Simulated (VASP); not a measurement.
# WS2 in VASP: further runs

Runs on WS2. Level: PBE+D3(BJ). Tasks: single point, relaxation of the atoms.

Everything below comes from runs of VASP 6.6.1. Logs are shortened: lines on timing, memory, paths and dates and some standing lists are left out, and cuts for length are marked.

**1. The cell of the first run**

The cell holds a slab with vacuum, 3 atoms: a = 3.161 Å, b = 3.161 Å, c = 21.152 Å, α = 90.00°, β = 90.00°, γ = 120.00°.

**2. Single point, PBE+D3(BJ)**

Input file INCAR:

```
PREC = Accurate ; ENCUT = 520
EDIFF = 1E-6 ; ISMEAR = 0
SIGMA = 0.05 ; LREAL = False
LASPH = True ; NELM = 80
ALGO = Normal ; ISIF = 2
LWAVE = False ; LCHARG = False
LDIPOL = True ; IDIPOL = 3
DIPOL = 0.5 0.5 0.500 ; GGA = PE
IVDW = 12 ; NBANDS = 20
```

Input file KPOINTS:

```
regular mesh
0
Gamma
  9 9 1
```

Input file POSCAR:

```
WS2
1.0
    3.1605198622      0.0000000000      0.0000000000
   -1.5802599311      2.7370904898      0.0000000000
    0.0000000000      0.0000000000     21.1515789714
S W
2 1
Direct
    0.3333333333      0.6666666667      0.4255001488
    0.3333333333      0.6666666667      0.5744998512
    0.6666666667      0.3333333333      0.4999996280
```

Potentials or basis: VASP PAW PBE potentials, release 64 (S, W_sv).

Started as:

```bash
> cat potpaw_PBE.64/S/POTCAR potpaw_PBE.64/W_sv/POTCAR > POTCAR
> mpirun -np 1 vasp_std > vasp.out
```

OUTCAR:

```text
PREC = Accurate
   ENCUT = 520
   EDIFF = 1E-6
   ISMEAR = 0
   LREAL = False
   LASPH = True
   NELM = 80
   ISIF = 2
   GGA = PE
   IVDW = 12
 IVDW          = 12

 ion  position               nearest neighbor table
   1  0.333  0.667  0.426-   3 2.41   3 2.41   3 2.41
   2  0.333  0.667  0.574-   3 2.41   3 2.41   3 2.41
   3  0.667  0.333  0.500-   1 2.41   1 2.41   1 2.41   2 2.41   2 2.41   2 2.41

  LATTYP: Found a hexagonal cell.
 ALAT       =     3.1605198622
 C/A-ratio  =     6.6924366540

  Lattice vectors:

 A1 = (   3.1605198622,   0.0000000000,   0.0000000000)
 A2 = (  -1.5802599311,   2.7370904898,   0.0000000000)
 A3 = (   0.0000000000,   0.0000000000,  21.1515789714)

Analysis of symmetry for initial positions (statically):
=====================================================================
 Subroutine PRICEL returns:
 Original cell was already a primitive cell.

 Routine SETGRP: Setting up the symmetry group for a
 hexagonal supercell.

 Subroutine GETGRP returns: Found 12 space group operations
 (whereof 12 operations were pure point group operations)
 out of a pool of 24 trial point group operations.

The static configuration has the point symmetry D_3h.

Analysis of symmetry for dynamics (positions and initial velocities):
=====================================================================
 Subroutine PRICEL returns:
 Original cell was already a primitive cell.

 Routine SETGRP: Setting up the symmetry group for a
 hexagonal supercell.

 Subroutine GETGRP returns: Found 12 space group operations
 (whereof 12 operations were pure point group operations)
 out of a pool of 24 trial point group operations.

The dynamic configuration has the point symmetry D_3h.

 Subroutine INISYM returns: Found 12 space group operations
 (whereof 12 operations are pure point group operations),
 and found     1 'primitive' translations

----------------------------------------------------------------------------------------

                                     Primitive cell

  volume of cell :     182.9745

  direct lattice vectors                    reciprocal lattice vectors
     3.160519862  0.000000000  0.000000000     0.316403644  0.182675729  0.000000000
    -1.580259931  2.737090490  0.000000000     0.000000000  0.365351458  0.000000000
     0.000000000  0.000000000 21.151578971     0.000000000  0.000000000  0.047277794

  length of vectors
     3.160519862  3.160519862 21.151578971     0.365351458  0.365351458  0.047277794

  position of ions in fractional coordinates (direct lattice)
[... 74 lines left out ...]
   ISIF   =      2    stress and relaxation
   ISYM   =      2    0-nonsym 1-usesym 2-fastsym
   POTIM  = 0.5000    time-step for ionic-motion
   TEBEG  =    0.0;   TEEND  =   0.0 temperature during run
   PSTRESS=    0.0 pullay stress
   NELECT =      26.0000    total number of electrons
   NUPDOWN=      -1.0000    fix difference up-down
   EMIN   =  10.00;   EMAX   =-10.00  energy-range for DOS
   EFERMI =   0.00;   METHOD = LEGACY
   ISMEAR =     0;   SIGMA  =   0.05  broadening in eV -4-tet -1-fermi 0-gaus
   EFERMI_NEDOS =   21; number of points for ismear=-14 and -15
   IALGO  =     38    algorithm
   IMIX   =      4    mixing-type and parameters
     AMIX     =   0.40;   BMIX     =  1.00
     AMIX_MAG =   1.60;   BMIX_MAG =  1.00
  volume/ion in A,a.u.               =      60.99       411.59
  Fermi-wavevector in a.u.,A,eV,Ry     =   0.854284  1.614363  9.929556  0.729802
  Thomas-Fermi vector in A             =   1.970857
   LORBIT       =      0    0 simple, 1 ext, 2 COOP (PROOUT), +10 PAW based schemes
   GGA     = PE    functional components
   LHFCALC =     F    Hartree Fock is set to
   AEXX    =    0.0000 exact exchange contribution
   IVDW    =    12    specifies the selected vdW correction
   LEPSILON=     F    determine dielectric tensor
   LRPA    =     F    only Hartree local field effects (RPA)
 non-spin polarized calculation
 Gauss-broadening in eV      SIGMA  =   0.05
  energy-cutoff  :      520.00
  volume of cell :      182.97
 maximum number of plane-waves:      4946
 NGX is ok and might be reduce to    24
   NGX = 11   NGY = 11   NGZ = 79

 number of electron      25.9999997 magnetization

 dipolmoment           0.000000      0.000000      0.000076 electrons x Angstroem

 Free energy of the ion-electron system (eV)
  ---------------------------------------------------
  ext. energy  EPLUGINS =         0.00000000
  ---------------------------------------------------
  free energy    TOTEN  =       -23.66643638 eV

  energy without entropy =      -23.66643638  energy(sigma->0) =      -23.66643638

 E-fermi :  -1.6178     XC(G=0):  -3.6912

 val. band max:       -2.0183856343   @ k =   0.3333   0.3333   0.0000
 cond. band min:      -0.0996553029   @ k =   0.3333   0.3333   0.0000
 fundamental gap:      1.9187303314
 Fermi energy:        -1.6178398734

 k-point     1 :       0.0000    0.0000    0.0000
  band No.  band energies     occupation
      1     -76.0274      2.00000
      2     -40.2780      2.00000
      3     -40.1052      2.00000
      4     -40.1052      2.00000
      5     -16.8376      2.00000
      6     -15.2136      2.00000
[... 265 lines left out ...]
     19       5.1366      0.00000
     20       7.3174      0.00000

------------------------ aborting loop because EDIFF is reached ----------------------------------------

 vacuum level on the upper side and lower side of the slab       (xc-potential included)        -0.216        -0.218

 Edisp (eV)   -0.93004

 E8    (eV) :    -0.4181

  FORCE on cell =-STRESS in cart. coord.  units (eV):
  Direction    XX          YY          ZZ          XY          YZ          ZX
  --------------------------------------------------------------------------------------
  -------------------------------------------------------------------------------------
  Total      -0.04720    -0.04720    -0.02777     0.00000    -0.00000     0.00000
  in kB      -0.41333    -0.41333    -0.24319     0.00000    -0.00000     0.00000
  external pressure =       -0.36 kB  Pullay stress =        0.00 kB

 VOLUME and BASIS-vectors are now :
 -----------------------------------------------------------------------------
  energy-cutoff  :      520.00
  volume of cell :      182.97
      direct lattice vectors                 reciprocal lattice vectors
     3.160519862  0.000000000  0.000000000     0.316403644  0.182675729  0.000000000
    -1.580259931  2.737090490  0.000000000     0.000000000  0.365351458  0.000000000
     0.000000000  0.000000000 21.151578971     0.000000000  0.000000000  0.047277794

 POSITION                                       TOTAL-FORCE (eV/Angst)
 -----------------------------------------------------------------------------------
     -0.00000      1.82473      9.00000         0.000000      0.000000     -0.001811
     -0.00000      1.82473     12.15158         0.000000      0.000000      0.001811
      1.58026      0.91236     10.57578        -0.000000      0.000000      0.000000
 -----------------------------------------------------------------------------------
    total drift:                                0.000000     -0.000000      0.018547

  FREE ENERGIE OF THE ION-ELECTRON SYSTEM (eV)
  ---------------------------------------------------
  free  energy   TOTEN  =       -24.5964795311 eV

  energy  without entropy=      -24.5964795311  energy(sigma->0) =      -24.59647953

 vacuum level on the upper side and lower side of the slab         3.462         3.461
```

OSZICAR:

```text
N       E                     dE             d eps       ncg     rms          rms(c)
DAV:   1     0.186722217557E+03    0.18672E+03   -0.13694E+04   576   0.105E+03
DAV:   2    -0.863718349444E+01   -0.19536E+03   -0.19105E+03   612   0.242E+02
DAV:   3    -0.247517612346E+02   -0.16115E+02   -0.16012E+02   676   0.688E+01
[... 14 lines left out ...]
DAV:  18    -0.236664306233E+02   -0.15359E-04   -0.83257E-07   500   0.392E-03    0.772E-03
DAV:  19    -0.236664330229E+02   -0.23996E-05   -0.12446E-07   448   0.180E-03    0.507E-03
DAV:  20    -0.236664349839E+02   -0.19610E-05   -0.78092E-08   372   0.127E-03    0.643E-04
DAV:  21    -0.236664362244E+02   -0.12405E-05   -0.10310E-07   448   0.122E-03    0.327E-03
DAV:  22    -0.236664363809E+02   -0.15642E-06   -0.11854E-08   364   0.609E-04
   1 F= -.24596480E+02 E0= -.24596480E+02  d E =-.937983E-31
```

stdout:

```text
POSCAR found type information on POSCAR S W
 POSCAR found :  2 types and       3 ions
 scaLAPACK will be used
 LDA part: xc-table for (Slater+PW92), standard interpolation
 POSCAR, INCAR and KPOINTS ok, starting setup
 FFT: planning ... GRIDC
 FFT: planning ... GRID_SOFT
 FFT: planning ... GRID
 WAVECAR not read
 entering main loop
```

Wall time 59 s (1 thread of Intel Xeon 8259CL, shared host); peak memory 0.3 GiB.

What came out:

| Item | Value |
| --- | --- |
| Free energy | -24.5965 eV |
| Band gap on the k mesh | 1.92 eV |
| Dispersion energy per atom | -0.310 eV |

Levels at points of the mesh, in eV from the valence-band top:
| k point | band 11 | band 12 | band 13 | band 14 | band 15 | band 16 |
| --- | --- | --- | --- | --- | --- | --- |
| (0.00, 0.00, 0.00) | -1.57 | -1.57 | -0.14 | 2.93 | 2.93 | 3.07 |

Caveat: spin-orbit coupling is left out, which moves the levels of the heavy elements.

**3. Single point, PBE+D3(BJ)**

Input file INCAR:

```
SYSTEM = WS2
PREC     = Accurate       ! precision mode
ENCUT    = 520            ! plane-wave cutoff, eV
EDIFF    = 1E-6           ! SCF threshold, eV
ISMEAR   = 0              ! smearing method
SIGMA    = 0.05           ! smearing width, eV
LREAL    = .False.        ! projectors in reciprocal space
LASPH    = .True.         ! aspherical terms in the spheres
NELM     = 100            ! most SCF steps
ALGO     = Normal         ! electronic algorithm
ISIF     = 2              ! what is computed and relaxed
LWAVE    = .False.        ! write WAVECAR
LCHARG   = .True.         ! write CHGCAR
LDIPOL   = .True.       
IDIPOL   = 3            
DIPOL    = 0.5 0.5 0.500
GGA      = PE             ! functional
IVDW     = 12             ! dispersion correction
LELF     = .True.         ! ELF
LVHAR    = .True.       
LVACPOTAV= .True.       
NBANDS   = 20             ! bands
```

Input file KPOINTS:

```
regular mesh
0
Gamma
  12 12 1
  0 0 0
```

Input file POSCAR:

```
WS2
1.0
    3.1605198622      0.0000000000      0.0000000000
   -1.5802599311      2.7370904898      0.0000000000
    0.0000000000      0.0000000000     21.1181715324
S W
2 1
Direct
    0.3333333333      0.6666666667      0.4253806696
    0.3333333333      0.6666666667      0.5746160788
    0.6666666667      0.3333333333      0.4999980016
```

Potentials or basis: VASP PAW PBE potentials, release 64 (S, W_sv).

Started as:

```bash
> cat potpaw_PBE.64/S/POTCAR potpaw_PBE.64/W_sv/POTCAR > POTCAR
> mpirun -np 1 vasp_std > vasp.out
```

It took 2.6 min on 1 thread of Intel Xeon 8259CL, shared host; peak memory 0.32 GiB.

It converged, with:

* Free energy: -24.5967 eV
* Band gap on the k mesh: 1.92 eV
* Dispersion energy per atom: -0.310 eV

Levels at points of the mesh, in eV from the valence-band top:
```tsv
k point	band 11	band 12	band 13	band 14	band 15	band 16
(0.00, 0.00, 0.00)	-1.57	-1.57	-0.14	2.93	2.93	3.07
(0.50, 0.00, 0.00)	-2.21	-1.22	-0.96	2.95	3.37	4.06
```

Caveat: spin-orbit coupling is left out, which moves the levels of the heavy elements.

**4. Relaxation of the atoms, PBE+D3(BJ)**

Input file INCAR:

```
ALGO = Normal
DIPOL = 0.5 0.5 0.500
EDIFF = 1E-6
EDIFFG = -0.04
ENCUT = 520
GGA = PE
IBRION = 2
IDIPOL = 3
ISIF = 2
ISMEAR = 0
IVDW = 12
LASPH = T
LCHARG = F
LDIPOL = T
LREAL = F
LWAVE = F
NELM = 80
NSW = 60
PREC = Accurate
SIGMA = 0.05
```

Input file KPOINTS:

```
k-points
0
Gamma
  9 9 1
```

Input file POSCAR:

```
WS2
1.0
    3.1605198622      0.0000000000      0.0000000000
   -1.5802599311      2.7370904898      0.0000000000
    0.0000000000      0.0000000000     21.1515789714
S W
2 1
Direct
    0.3333333333      0.6666666667      0.4255001488
    0.3333333333      0.6666666667      0.5744998512
    0.6666666667      0.3333333333      0.4999996280
```

Started as:

```bash
> cat potpaw_PBE.64/S/POTCAR potpaw_PBE.64/W_sv/POTCAR > POTCAR
> mpirun -np 1 vasp_std > vasp.out
```

Run time: 98 s. Hardware: 1 thread of Intel Xeon 8259CL, shared host; peak memory 0.31 GiB.

It converged, with:

| Quantity | Value |
| --- | --- |
| Free energy | -24.5965 eV |
| Band gap on the k mesh | 1.92 eV |
| Dispersion energy per atom | -0.310 eV |

Final structure:
```yaml
crystal:
  lattice:
    - [3.16052, 0.00000, 0.00000]
    - [-1.58026, 2.73709, 0.00000]
    - [0.00000, 0.00000, 21.15158]
  atoms:
    - { symbol: S, position: [0.33333, 0.66667, 0.42550] }
    - { symbol: S, position: [0.33333, 0.66667, 0.57450] }
    - { symbol: W, position: [0.66667, 0.33333, 0.50000] }
```

Levels at points of the mesh, in eV from the valence-band top:
```csv
k point,band 9,band 10,band 11,band 12,band 13,band 14,band 15,band 16,band 17
"(0.00, 0.00, 0.00)",-2.81,-2.20,-1.57,-1.57,-0.14,2.93,2.93,3.07,3.07
```

Caveat: the relaxation stopped at its first step, so nothing moved; spin-orbit coupling is left out, which moves the levels of the heavy elements.

**5. Single point, PBE+D3(BJ)**

Input file INCAR:

```
ALGO     = Normal         # electronic algorithm
DIPOL    = 0.5 0.5 0.500
EDIFF    = 1E-6           # SCF threshold, eV
ENCUT    = 520            # plane-wave cutoff, eV
GGA      = PE             # functional
IDIPOL   = 3            
ISIF     = 2              # what is computed and relaxed
ISMEAR   = 0              # smearing method
IVDW     = 12             # dispersion correction
LASPH    = True           # aspherical terms in the spheres
LCHARG   = True           # write CHGCAR
LDIPOL   = True         
LELF     = True           # ELF
LREAL    = False          # projectors in reciprocal space
LVACPOTAV= True         
LVHAR    = True         
LWAVE    = False          # write WAVECAR
NBANDS   = 20             # bands
NELM     = 80             # most SCF steps
PREC     = Accurate       # precision mode
SIGMA    = 0.05           # smearing width, eV
```

Input file KPOINTS:

```
k-points
0
Gamma
  39 39 1
```

POSCAR is that of step 4.

Started as:

```bash
> cat potpaw_PBE.64/S/POTCAR potpaw_PBE.64/W_sv/POTCAR > POTCAR
> mpirun -np 1 vasp_std > vasp.out
```

Wall time 16 min (1 thread of Intel Xeon 8259CL, shared host); peak memory 0.66 GiB.

The run converged. Its results:

```yaml
Free_energy: -24.5967 eV
Band_gap_on_the_k_mesh: 1.92 eV
Dispersion_energy_per_atom: -0.310 eV
```

Levels at points of the mesh, in eV from the valence-band top:
```
           k point  band 9  band 10  band 11  band 12  band 13  band 14  band 15  band 16  band 17  band 18
(0.00, 0.00, 0.00)   -2.81    -2.20    -1.57    -1.57    -0.14     2.93     2.93     3.07     3.07     5.01
```

Caveat: spin-orbit coupling is left out, which moves the levels of the heavy elements.

**6. Summary**

| task | cell | k mesh | gap on the mesh (eV) |
| --- | --- | --- | --- |
| single point | a = 3.161, b = 3.161, c = 21.152 Å, angles 90.0, 90.0, 120.0°, 3 atoms | 9 × 9 × 1 | 1.92 |
| single point | a = 3.161, b = 3.161, c = 21.118 Å, angles 90.0, 90.0, 120.0°, 3 atoms | 12 × 12 × 1 | 1.92 |
| relaxation of the atoms | atoms relaxed from a = 3.161, b = 3.161, c = 21.152 Å, angles 90.0, 90.0, 120.0°, 3 atoms | 9 × 9 × 1 | 1.92 |
| single point | a = 3.161, b = 3.161, c = 21.152 Å, angles 90.0, 90.0, 120.0°, 3 atoms | 39 × 39 × 1 | 1.92 |

Alike in all rows: level PBE+D3(BJ); potentials or basis VASP PAW PBE potentials, release 64 (S, W_sv); no spin polarisation; cutoff (eV) 520; smearing gaussian 0.05 eV.

Caveats: spin-orbit coupling is left out, which moves the levels of the heavy elements; the relaxation stopped at its first step, so nothing moved (at least some runs).

Absolute energies hang on the potentials; compare differences alone.
